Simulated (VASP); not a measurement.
Here is a VASP 6.6.1 calculation.

The input POSCAR:

```
As
1.0
    1.8553776084      1.0712027616      3.4665688483
   -1.8553776084      1.0712027616      3.4665688483
    0.0000000000     -2.1424055233      3.4665688483
As
2
Direct
    0.2260000000      0.2260000000      0.2260000000
    0.7740000000      0.7740000000      0.7740000000
```

Contents of INCAR.step1:

```
PREC = Accurate ; ENCUT = 520
EDIFF = 1E-5 ; ISMEAR = -1
SIGMA = 0.05 ; LREAL = F
LASPH = T ; NELM = 60
ALGO = Normal ; ISIF = 2
LWAVE = T ; NBANDS = 12
GGA = PE
```

File INCAR.step2:

```
PREC = Accurate ; ENCUT = 520
EDIFF = 1E-6 ; ISMEAR = -1
SIGMA = 0.05 ; LREAL = F
LASPH = T ; NELM = 60
ALGO = Normal ; ISIF = 2
LWAVE = F ; LCHARG = T
GGA = PE ; LHFCALC = T
AEXX = 0.25 ; PRECFOCK = Normal
LELF = T ; LVHAR = T
NBANDS = 12 ; ISTART = 1
```

Contents of KPOINTS:

```
Automatic mesh
0
Gamma
  6 6 6
```

Potentials or basis: VASP PAW PBE potentials, release 64 (As).

Command:

```console
$ cat potpaw_PBE.64/As/POTCAR > POTCAR
$ cp INCAR.step1 INCAR
$ mpirun -np 1 vasp_std > vasp.out
$ cp INCAR.step2 INCAR
$ mpirun -np 1 vasp_std > vasp.out
```

Question: What does it give for the largest force?

Answer: 0.305 eV/Å.

Question: What does it give for the band gap on the k mesh?

Answer: Zero (bands 5 and 6 overlap by 0.44 eV).

Stress tensor (GPa, compression positive):
```
4.41 0.00 0.00
0.00 4.41 0.00
0.00 0.00 3.53
```

Caveat: the cell stands under pressure; the PAW data sets were made with another functional, which shifts forces and pressure a little.

The PBE0 single point behind this (2 atoms in its input) took 23 min of wall time on one MPI rank of Intel Xeon Platinum 8559C (Emerald Rapids). The host was shared with other jobs, which can slow a run.
